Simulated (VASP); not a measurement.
A run of VASP 6.6.1:

File INCAR:

```
ALGO = Normal ; EDIFF = 1E-6
ENCUT = 520 ; GGA = PE
ISIF = 2 ; ISMEAR = 0
LASPH = True ; LCHARG = True
LELF = True ; LREAL = False
LVHAR = True ; LWAVE = False
NBANDS = 42 ; NELM = 60
PREC = Accurate ; SIGMA = 0.1
```

Contents of KPOINTS:

```
k-points
0
Gamma
  12 12 4
```

The input POSCAR:

```
Cd4Se3
1.0
    4.0792247146      0.0000000000      0.0000000000
   -2.0396123573      3.5327122306      0.0000000000
    0.0000000000      0.0000000000     12.4917213493
Cd Se
4 3
Direct
    0.0000000000      0.0000000000      0.3913866237
    0.0000000000      0.0000000000      0.6086133763
    0.6666666667      0.3333333333      0.8688482559
    0.3333333333      0.6666666667      0.1311517441
    0.6666666667      0.3333333333      0.2648293703
    0.3333333333      0.6666666667      0.7351706297
    0.0000000000      0.0000000000      0.0000000000
```

Potentials or basis: VASP PAW PBE potentials, release 64 (Cd, Se).

The run is started by

```console
$ cat potpaw_PBE.64/Cd/POTCAR potpaw_PBE.64/Se/POTCAR > POTCAR
$ mpirun -np 1 vasp_std > vasp.out
```

Hardware: 1 thread of Intel(R) Xeon(R) Platinum 8559C (Emerald Rapids) (shared host).

Problem. How long does it take, and how much memory?

Solution. It took 6.1 min on 1 thread of Intel(R) Xeon(R) Platinum 8559C (Emerald Rapids), with other jobs on the host, peak memory 0.54 GiB. Counts: scf iterations 14, k points 69.
